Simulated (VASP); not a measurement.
# PbSe (Fm-3m) in VASP: single point with PBE

Aim: the single point of PbSe with PBE.

Everything below comes from runs of VASP 6.6.1. Logs are shortened: lines on timing, memory, paths and dates and some standing lists are left out, and cuts for length are marked.

## (1) The cell of the first run

It takes space group Fm-3m (No. 225, cubic). The conventional cell has a = 6.218 Å, b = 6.218 Å, c = 6.218 Å, α = 90.00°, β = 90.00°, γ = 90.00°. Within 4.1 Å of Pb (site symmetry m-3m) lie 6 Se at 3.11 Å. Se (site symmetry m-3m) has 6 Pb at 3.11 Å within 4.1 Å.

## (2) Single point, PBE

INCAR

```
SYSTEM = PbSe
ALGO = Normal
EDIFF = 1E-6
ENCUT = 500
GGA = PE
GGA_COMPAT = .FALSE.
ISIF = 2
ISMEAR = 0
LASPH = .TRUE.
LCHARG = .FALSE.
LREAL = .FALSE.
LWAVE = .FALSE.
NBANDS = 17
NELM = 120
PREC = Accurate
SIGMA = 0.02
```

KPOINTS

```
k-points
0
G
  10 10 10
  0 0 0
```

POSCAR

```
PbSe
1.0
    0.0000000000      3.1088964162      3.1088964162
    3.1088964162      0.0000000000      3.1088964162
    3.1088964162      3.1088964162      0.0000000000
Pb Se
1 1
Direct
    0.0000000000      0.0000000000      0.0000000000
    0.5000000000      0.5000000000      0.5000000000
```

Potentials or basis: VASP PAW PBE potentials, release 64 (Pb_d, Se).

On the command line:

```console
$ cat potpaw_PBE.64/Pb_d/POTCAR potpaw_PBE.64/Se/POTCAR > POTCAR
$ mpirun -np 1 vasp_std > vasp.out
```

OUTCAR:

```text
SYSTEM = PbSe
   EDIFF = 1E-6
   ENCUT = 500
   GGA = PE
   ISIF = 2
   ISMEAR = 0
   LASPH = .TRUE.
   LREAL = .FALSE.
   NELM = 120
   PREC = Accurate

 ion  position               nearest neighbor table
   1  0.000  0.000  0.000-   2 3.11   2 3.11   2 3.11   2 3.11   2 3.11   2 3.11
   2  0.500  0.500  0.500-   1 3.11   1 3.11   1 3.11   1 3.11   1 3.11   1 3.11

  LATTYP: Found a face centered cubic cell.
 ALAT       =     6.2177928324

  Lattice vectors:

 A1 = (   0.0000000000,   3.1088964162,   3.1088964162)
 A2 = (   3.1088964162,   0.0000000000,   3.1088964162)
 A3 = (   3.1088964162,   3.1088964162,   0.0000000000)

Analysis of symmetry for initial positions (statically):
=====================================================================
 Subroutine PRICEL returns:
 Original cell was already a primitive cell.

 Routine SETGRP: Setting up the symmetry group for a
 face centered cubic supercell.

 Subroutine GETGRP returns: Found 48 space group operations
 (whereof 48 operations were pure point group operations)
 out of a pool of 48 trial point group operations.

The static configuration has the point symmetry O_h .

Analysis of symmetry for dynamics (positions and initial velocities):
=====================================================================
 Subroutine PRICEL returns:
 Original cell was already a primitive cell.

 Routine SETGRP: Setting up the symmetry group for a
 face centered cubic supercell.

 Subroutine GETGRP returns: Found 48 space group operations
 (whereof 48 operations were pure point group operations)
 out of a pool of 48 trial point group operations.

The dynamic configuration has the point symmetry O_h .

 Subroutine INISYM returns: Found 48 space group operations
 (whereof 48 operations are pure point group operations),
 and found     1 'primitive' translations

----------------------------------------------------------------------------------------

                                     Primitive cell

  volume of cell :      60.0964

  direct lattice vectors                    reciprocal lattice vectors
     0.000000000  3.108896416  3.108896416    -0.160828774  0.160828774  0.160828774
     3.108896416  0.000000000  3.108896416     0.160828774 -0.160828774  0.160828774
     3.108896416  3.108896416  0.000000000     0.160828774  0.160828774 -0.160828774

  length of vectors
     4.396643476  4.396643476  4.396643476     0.278563608  0.278563608  0.278563608

  position of ions in fractional coordinates (direct lattice)
     0.000000000  0.000000000  0.000000000
     0.500000000  0.500000000  0.500000000

  ion indices of the primitive-cell ions
   primitive index   ion index
                 1           1
                 2           2

----------------------------------------------------------------------------------------

 KPOINTS: k-points

Automatic generation of k-mesh.
 Grid dimensions read from file:
 generate k-points for:   10   10   10

 Generating k-lattice:

  Cartesian coordinates                     Fractional coordinates (reciprocal lattice)
    -0.016082877  0.016082877  0.016082877     0.100000000  0.000000000  0.000000000
     0.016082877 -0.016082877  0.016082877     0.000000000  0.100000000  0.000000000
     0.016082877  0.016082877 -0.016082877     0.000000000  0.000000000  0.100000000

  Length of vectors
     0.027856361  0.027856361  0.027856361

  Shift w.r.t. Gamma in fractional coordinates (k-lattice)
     0.000000000  0.000000000  0.000000000

 Subroutine IBZKPT returns following result:
 ===========================================

 Found     47 irreducible k-points:

 Following reciprocal coordinates:
            Coordinates               Weight
  0.000000  0.000000  0.000000      1.000000
  0.100000  0.000000  0.000000      8.000000
  0.200000  0.000000  0.000000      8.000000
  0.300000  0.000000  0.000000      8.000000
  0.400000  0.000000  0.000000      8.000000
  0.500000  0.000000  0.000000      4.000000
[... 16 lines left out ...]
  0.300000  0.300000  0.000000      6.000000
  0.400000  0.300000  0.000000     24.000000
 [... further k-points ...]
   k-points           NKPTS =     47   k-points in BZ     NKDIM =     47   number of bands    NBANDS=     17
   number of dos      NEDOS =    301   number of ions     NIONS =      2
   total plane-waves  NPLWV =  32768
   dimension x,y,z NGX =    32 NGY =   32 NGZ =   32
   dimension x,y,z NGXF=    64 NGYF=   64 NGZF=   64
   ions per type =               1   1
   NGX,Y,Z   is equivalent  to a cutoff of  12.10, 12.10, 12.10 a.u.
   NGXF,Y,Z  is equivalent  to a cutoff of  24.20, 24.20, 24.20 a.u.
 SYSTEM =  PbSe
   PREC   = accura    normal or accurate (medium, high low for compatibility)
   ISTART =      0    job   : 0-new  1-cont  2-samecut
   ICHARG =      2    charge: 1-file 2-atom 10-const
   ISPIN  =      1    spin polarized calculation?
   LNONCOLLINEAR =      F non collinear calculations
   LSORBIT =      F    spin-orbit coupling
   LASPH  =      T    aspherical Exc in radial PAW
   ENCUT  =  500.0 eV  36.75 Ry    6.06 a.u.   8.02  8.02  8.02*2*pi/ulx,y,z
   NELM   =    120;   NELMIN=  2; NELMDL= -5     # of ELM steps
   EDIFF  = 0.1E-05   stopping-criterion for ELM
   LREAL  =      F    real-space projection
   EDIFFG = 0.1E-04   stopping-criterion for IOM
   NSW    =      0    number of steps for IOM
   IBRION =     -1    ionic relax: 0-MD 1-quasi-New 2-CG
   NFREE  =      0    steps in history (QN), initial steepest desc. (CG)
   ISIF   =      2    stress and relaxation
   ISYM   =      2    0-nonsym 1-usesym 2-fastsym
   POTIM  = 0.5000    time-step for ionic-motion
   TEBEG  =    0.0;   TEEND  =   0.0 temperature during run
   PSTRESS=    0.0 pullay stress
   NELECT =      20.0000    total number of electrons
   NUPDOWN=      -1.0000    fix difference up-down
   EMIN   =  10.00;   EMAX   =-10.00  energy-range for DOS
   EFERMI =   0.00;   METHOD = LEGACY
   ISMEAR =     0;   SIGMA  =   0.02  broadening in eV -4-tet -1-fermi 0-gaus
   EFERMI_NEDOS =   21; number of points for ismear=-14 and -15
   IALGO  =     38    algorithm
   IMIX   =      4    mixing-type and parameters
     AMIX     =   0.40;   BMIX     =  1.00
     AMIX_MAG =   1.60;   BMIX_MAG =  1.00
  volume/ion in A,a.u.               =      30.05       202.78
  Fermi-wavevector in a.u.,A,eV,Ry     =   1.134493  2.143881 17.511717  1.287075
  Thomas-Fermi vector in A             =   2.271197
   LORBIT       =      0    0 simple, 1 ext, 2 COOP (PROOUT), +10 PAW based schemes
   GGA     = PE    functional components
   LHFCALC =     F    Hartree Fock is set to
   AEXX    =    0.0000 exact exchange contribution
   IVDW    =     0    specifies the selected vdW correction
   LEPSILON=     F    determine dielectric tensor
   LRPA    =     F    only Hartree local field effects (RPA)
 non-spin polarized calculation
 Gauss-broadening in eV      SIGMA  =   0.02
  energy-cutoff  :      500.00
  volume of cell :       60.10
 maximum number of plane-waves:      1542
   NGX = 17   NGY = 17   NGZ = 17

 number of electron      19.9999995 magnetization

 Free energy of the ion-electron system (eV)
  ---------------------------------------------------
  ext. energy  EPLUGINS =         0.00000000
  ---------------------------------------------------
  free energy    TOTEN  =        -8.19818598 eV

  energy without entropy =       -8.19818598  energy(sigma->0) =       -8.19818598

 E-fermi :   4.6380     XC(G=0):  -9.3151

 val. band max:        4.4675873319   @ k =   0.5000   0.0000   0.0000
 cond. band min:       4.9053153216   @ k =   0.5000   0.0000   0.0000
 fundamental gap:      0.4377279898
 Fermi energy:         4.6379518051

 k-point     1 :       0.0000    0.0000    0.0000
  band No.  band energies     occupation
      1     -12.2662      2.00000
      2     -12.2662      2.00000
      3     -12.2662      2.00000
      4     -12.2600      2.00000
      5     -12.2600      2.00000
      6      -8.7061      2.00000
[... 9 lines left out ...]
     16      11.1172      0.00000
     17      12.6184      0.00000

 k-point     2 :       0.1000    0.0000    0.0000
  band No.  band energies     occupation
      1     -12.2658      2.00000
      2     -12.2651      2.00000
      3     -12.2651      2.00000
      4     -12.2604      2.00000
      5     -12.2604      2.00000
      6      -8.6362      2.00000
[... 9 lines left out ...]
     16      11.3328      0.00000
     17      13.3423      0.00000

 k-point     3 :       0.2000    0.0000    0.0000
  band No.  band energies     occupation
      1     -12.2683      2.00000
      2     -12.2683      2.00000
      3     -12.2649      2.00000
      4     -12.2553      2.00000
      5     -12.2553      2.00000
      6      -8.4378      2.00000
[... 9 lines left out ...]
     16      11.8917      0.00000
     17      14.7384      0.00000

 k-point     4 :       0.3000    0.0000    0.0000
  band No.  band energies     occupation
      1     -12.2740      2.00000
      2     -12.2740      2.00000
      3     -12.2640      2.00000
      4     -12.2471      2.00000
      5     -12.2471      2.00000
      6      -8.1525      2.00000
[... 9 lines left out ...]
     16      12.7444      0.00000
     17      16.0185      0.00000

 k-point     5 :       0.4000    0.0000    0.0000
  band No.  band energies     occupation
      1     -12.2787      2.00000
      2     -12.2787      2.00000
      3     -12.2633      2.00000
      4     -12.2404      2.00000
      5     -12.2404      2.00000
      6      -7.8724      2.00000
[... 9 lines left out ...]
     16      13.8334      0.00000
     17      15.4763      0.00000

 k-point     6 :       0.5000    0.0000    0.0000
  band No.  band energies     occupation
      1     -12.2806      2.00000
      2     -12.2805      2.00000
      3     -12.2630      2.00000
      4     -12.2378      2.00000
      5     -12.2378      2.00000
      6      -7.7477      2.00000
[... 9 lines left out ...]
     16      14.6819      0.00000
     17      14.6819      0.00000

 k-point     7 :       0.1000    0.1000    0.0000
  band No.  band energies     occupation
      1     -12.2676      2.00000
      2     -12.2649      2.00000
      3     -12.2628      2.00000
      4     -12.2628      2.00000
      5     -12.2585      2.00000
      6      -8.6124      2.00000
[... 9 lines left out ...]
     16      11.7409      0.00000
     17      13.0090      0.00000

 k-point     8 :       0.2000    0.1000    0.0000
  band No.  band energies     occupation
      1     -12.2716      2.00000
      2     -12.2676      2.00000
      3     -12.2628      2.00000
      4     -12.2583      2.00000
      5     -12.2539      2.00000
      6      -8.4555      2.00000
[... 9 lines left out ...]
     16      12.3717      0.00000
     17      13.8742      0.00000
[... 203 lines left out ...]
      1     -12.3045      2.00000
      2     -12.2671      2.00000
      3     -12.2626      2.00000
      4     -12.2450      2.00000
      5     -12.2358      2.00000
      6      -7.6513      2.00000
[... 9 lines left out ...]
     16      15.0153      0.00000
     17      15.3973      0.00000

 k-point    20 :      -0.4000    0.2000    0.0000
  band No.  band energies     occupation
      1     -12.2993      2.00000
      2     -12.2709      2.00000
      3     -12.2576      2.00000
      4     -12.2464      2.00000
      5     -12.2390      2.00000
      6      -7.6199      2.00000
[... 9 lines left out ...]
     16      13.8269      0.00000
     17      16.0200      0.00000

 k-point    21 :      -0.3000    0.2000    0.0000
  band No.  band energies     occupation
      1     -12.2893      2.00000
      2     -12.2723      2.00000
      3     -12.2579      2.00000
      4     -12.2461      2.00000
      5     -12.2458      2.00000
      6      -7.7886      2.00000
[... 9 lines left out ...]
     16      14.0486      0.00000
     17      15.1610      0.00000

 k-point    22 :      -0.2000    0.2000    0.0000
  band No.  band energies     occupation
      1     -12.2783      2.00000
      2     -12.2718      2.00000
      3     -12.2618      2.00000
      4     -12.2527      2.00000
      5     -12.2460      2.00000
      6      -8.0524      2.00000
[... 9 lines left out ...]
     16      13.9394      0.00000
     17      14.6107      0.00000

 k-point    23 :       0.3000    0.3000    0.0000
  band No.  band energies     occupation
      1     -12.3136      2.00000
      2     -12.2758      2.00000
      3     -12.2497      2.00000
      4     -12.2425      2.00000
      5     -12.2425      2.00000
      6      -7.9569      2.00000
[... 9 lines left out ...]
     16      14.4911      0.00000
     17      14.9838      0.00000

 k-point    24 :       0.4000    0.3000    0.0000
  band No.  band energies     occupation
      1     -12.3267      2.00000
      2     -12.2757      2.00000
      3     -12.2511      2.00000
      4     -12.2385      2.00000
      5     -12.2362      2.00000
      6      -7.7415      2.00000
[... 9 lines left out ...]
     16      15.1657      0.00000
     17      15.8805      0.00000

 [... further k-points ...]

------------------------ aborting loop because EDIFF is reached ----------------------------------------

  FORCE on cell =-STRESS in cart. coord.  units (eV):
  Direction    XX          YY          ZZ          XY          YZ          ZX
  --------------------------------------------------------------------------------------
  -------------------------------------------------------------------------------------
  Total       -0.0058900     -0.0058900     -0.0058900      0.0000000      0.0000000     -0.0000000
  in kB       -0.1570273     -0.1570273     -0.1570273      0.0000000      0.0000000     -0.0000000
  external PRESSURE =      -0.1570273 kB  Pullay stress =       0.0000000 kB

 VOLUME and BASIS-vectors are now :
 -----------------------------------------------------------------------------
  energy-cutoff  :      500.00
  volume of cell :       60.10
      direct lattice vectors                 reciprocal lattice vectors
     0.000000000  3.108896416  3.108896416    -0.160828774  0.160828774  0.160828774
     3.108896416  0.000000000  3.108896416     0.160828774 -0.160828774  0.160828774
     3.108896416  3.108896416  0.000000000     0.160828774  0.160828774 -0.160828774

 POSITION                                       TOTAL-FORCE (eV/Angst)
 -----------------------------------------------------------------------------------
      0.00000      0.00000      0.00000        -0.000000     -0.000000      0.000000
      3.10890      3.10890      3.10890         0.000000      0.000000     -0.000000
 -----------------------------------------------------------------------------------
    total drift:                                0.000000     -0.000000     -0.000000

  FREE ENERGIE OF THE ION-ELECTRON SYSTEM (eV)
  ---------------------------------------------------
  free  energy   TOTEN  =        -8.1981859846 eV

  energy  without entropy=       -8.1981859846  energy(sigma->0) =       -8.19818598
```

Wall time 18 s (1 thread of Intel Xeon 8481C, shared host); peak memory 0.2 GiB.

Results:

* Free energy: -8.1982 eV
* Pressure: 0.0 GPa
* Band gap on the k mesh: 0.44 eV

Caveat: spin-orbit coupling is left out, which moves the levels of the heavy elements. A k mesh can miss the band edges.
